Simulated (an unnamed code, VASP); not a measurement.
**Ni2H: VASP beside the unnamed code**

```
Ni H
1.0
     2.64300    0.00000    0.00000
    -1.32150    2.28891    0.00000
     0.00000    0.00000    4.30800
Ni H
2 1
Cartesian
  0.0000 1.5259 1.0038
  1.3215 0.7630 3.3042
  0.0000 0.0000 0.0000
```

Alike in both runs: task single point; functional r2SCAN; k mesh 18 × 18 × 10; occupations gaussian, width 0.1 eV; no spin polarisation.

|  | VASP | unnamed code |
| --- | --- | --- |
| version | VASP 6.6.1 | unnamed code |
| potentials or method | VASP PAW PBE potentials, release 64 (Ni, H), cutoff 520 eV | scalar-relativistic, plane waves, PAW |
| valence electrons in the cell | 21 | 37 |

```tsv
	VASP	unnamed code	unnamed code less VASP
gap on the k mesh at the Fermi level (eV)	none	none	-
pressure (GPa)	-15.9	-16.4	-0.49
traceless stress, the component that is largest in VASP (GPa)	1.13	1.14	+0.014
rms of the force components (eV/Å)	0.518	0.512	-0.0059
```

VASP's potentials were made for PBE, not for r2SCAN. Atom by atom the forces differ by 0.006 eV/Å (rms over components). A gap of «none» marks a metal or a gap that the smearing closes. VASP's potentials hold 21 valence electrons a cell and the unnamed code's 37, so a difference there can come from the potentials and not from the codes.

How long it took:

- unnamed code: 21 s of wall time on 1 thread of an Arm Neoverse V2, started by `dft run input.yaml --threads 1 --pin off --max-ram 2560MiB --backend cpu --events-out ev --progress --plain --runs-dir out`.

Each run was timed once on a shared host, so it is rough. A time includes anything else that the run computed. The unnamed code was a development build. These times show the scale of the cost.
